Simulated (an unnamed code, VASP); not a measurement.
# TiAl: VASP beside the unnamed code

```
Ti Al
1.0
     3.01800    0.00000    0.00000
     0.00000    3.01800    0.00000
     0.00000    0.00000    3.01800
Ti Al
1 1
Direct
  0.50000 0.50000 0.50000
  0.00000 0.00000 0.00000
```

Alike in both runs: task relaxation of cell and atoms; functional PBE; k mesh 6 × 6 × 6; occupations gaussian, width 0.1 eV; no spin polarisation.

```csv
,VASP,unnamed code
version,VASP 6.6.1,unnamed code
potentials or method,"VASP PAW PBE potentials, release 64 (Ti_sv, Al), cutoff 600 eV","scalar-relativistic, plane waves, PAW"
valence electrons in the cell,15,15
```

```tsv
	VASP	unnamed code	unnamed code less VASP
gap on the k mesh at the Fermi level, each at its own relaxed structure (eV)	none	none	-
relaxed volume (Å³/atom)	16.14	16.14	-0.001
relaxed cell length with the largest relative difference (Å)	3.184	3.184	-0.0001
```

A gap of «none» marks a metal or a gap that the smearing closes.

Noted on VASP's run: the volume moved by over 15 %.

Run times:

- unnamed code: 2.7 s of wall time on 2 threads of an Arm Neoverse V1, started by `dft run input.yaml --threads 2 --pin off --max-ram 5120MiB --backend cpu --events-out ev --progress --plain --runs-dir out`.

Each run was timed once on a host shared with other jobs, which can slow it. The unnamed code's time covers its whole relaxation, of 6 steps. The unnamed code was a development build.
